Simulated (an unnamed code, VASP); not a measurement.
One calculation of C, two programs

INCAR

```
SYSTEM = C
PREC = Accurate
ENCUT = 600
EDIFF = 1E-6
ISMEAR = 0
SIGMA = 0.15
LREAL = .False.
LASPH = .True.
NELM = 120
ALGO = Normal
ISIF = 2
LWAVE = .False.
LCHARG = .False.
GGA = PE
IVDW = 12
NBANDS = 16
GGA_COMPAT = .False.
```

Contents of KPOINTS:

```
Automatic mesh
0
Gamma
  24 24 2
  0 0 0
```

POSCAR

```
C
1.0
    2.4652678561      0.0000000000      0.0000000000
   -1.2326339280      2.1349845905      0.0000000000
    0.0000000000      0.0000000000     23.9222939139
C
4
Direct
    0.0030306898     -0.0082799987      0.5711557753
    0.0000000000      0.0000000000      0.4288442247
    0.3333333333      0.6666666667      0.4288237756
    0.6666666667      0.3333333333      0.5711762244
```

Input for the unnamed code:

```yaml
crystal:
  lattice:
    - [2.4652678561, 0.0, 0.0]
    - [-1.232633928, 2.1349845905, 0.0]
    - [0.0, 0.0, 23.9222939139]
  atoms:
    - { symbol: C, position: [0.0030306898, -0.0082799987, 0.5711557753] }
    - { symbol: C, position: [0.0, 0.0, 0.4288442247] }
    - { symbol: C, position: [0.3333333333, 0.6666666667, 0.4288237756] }
    - { symbol: C, position: [0.6666666667, 0.3333333333, 0.5711762244] }
basis:
  ecutwfc: 420
kpoints:
  mp_grid: { grid: [24, 24, 2] }
hamiltonian:
  xc: pbe
  dispersion: d3bj
scf:
  occupations: { method: gaussian, width: 0.15 }
output:
  forces: true
  stress: true
  eigenvalues: true
```

Alike in both runs: task single point; functional PBE; dispersion D3(BJ); k mesh 24 × 24 × 2; occupations gaussian, width 0.15 eV; no spin polarisation.

|  | VASP | unnamed code |
| --- | --- | --- |
| version | VASP 6.6.1 | unnamed code |
| potentials or method | VASP PAW PBE potentials, release 64 (C) | scalar-relativistic, plane waves, PAW |
| plane-wave cutoff (eV) | 600 | 420 |
| valence electrons in the cell | 16 | 16 |

VASP gave:

* gap on the k mesh at the Fermi level (eV): none
* rms of the force components (eV/Å): 0.538

Question: Which values does the unnamed code return?

Answer: gap on the k mesh at the Fermi level (eV): none; rms of the force components (eV/Å): 0.537.

Atom by atom the forces differ by 0.001 eV/Å (rms over components). A gap of «none» marks a metal or a gap that the smearing closes.

Run times:

- unnamed code: 45 s of wall time on 1 thread of an Intel Xeon 6975P-C (Granite Rapids), started by `dft run input.yaml --threads 1 --pin off --max-ram 2560MiB --backend cpu --events-out ev --progress --plain --runs-dir out`.

Each time is that of a single run on a shared host, so it is rough. A time includes anything else that the run computed. The unnamed code was a development build.
